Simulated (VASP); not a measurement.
**Be2C: single point with PBE**

The system is Be2C, a slab with vacuum.

```
CELL_PARAMETERS angstrom
2.97337 0.00000 0.00000
-1.41840 2.62892 0.00000
0.00000 0.00000 20.63556
ATOMIC_POSITIONS crystal
Be 0.64328 0.30653 0.00307
Be 0.29856 0.55424 0.12776
Be 0.95054 0.88556 0.24741
Be 0.61898 0.21462 0.37319
Be 0.24909 0.52409 0.49356
Be 0.99190 0.94782 0.06804
Be 0.66757 0.29634 0.18473
Be 0.27059 0.56068 0.31748
Be 0.89066 0.86883 0.43708
Be 0.52620 0.11170 0.58742
C 0.67446 0.28847 0.09483
C 0.32367 0.57126 0.21511
C 0.95314 0.88279 0.34178
C 0.59354 0.19635 0.46181
C 0.18612 0.50185 0.57571
```

```json
{
  "Program": "VASP 6.6.1",
  "Task": "single point",
  "Functional": "PBE",
  "Potentials or basis": "VASP PAW PBE potentials, release 64 (Be, C)",
  "Cutoff": "520 eV",
  "k mesh": "5 × 5 × 1",
  "Occupations": "fermi-dirac, width 0.05 eV",
  "Spin": "no spin polarisation"
}
```

The largest force is 1.869 eV/Å and the band gap on the k mesh is zero (band 20 reaches 3.36 eV, above the bottom of band 21 at 2.27 eV).

Forces on the atoms (eV/Å):
```
Be   0.358 -0.222  0.394
Be   0.105  1.436 -0.597
Be   0.546  0.736  0.246
Be  -0.475  0.024 -0.067
Be   0.130  0.055  0.350
Be   0.166 -0.242 -0.503
Be   0.647 -1.643  0.412
Be   1.012 -0.390 -1.323
Be   1.692 -0.416 -0.182
Be   0.127  1.206 -0.177
C   -0.673 -0.563 -0.237
C   -1.458  0.439  1.084
C   -0.733  0.347  0.026
C   -1.249  0.533 -0.457
C   -0.196 -1.299  1.030
```

Levels at points of the mesh, in eV from the Fermi level:
```tsv
k point	band 18	band 19	band 20	band 21	band 22	band 23
(0.00, 0.00, 0.00)	-0.04	0.05	0.71	2.15	3.45	4.51
```

Run time: 5.3 min on 1 thread of AMD EPYC 7571 (shared host), peak memory 0.25 GiB.

Caveat: the k points lie up to 0.48 Å⁻¹ apart.
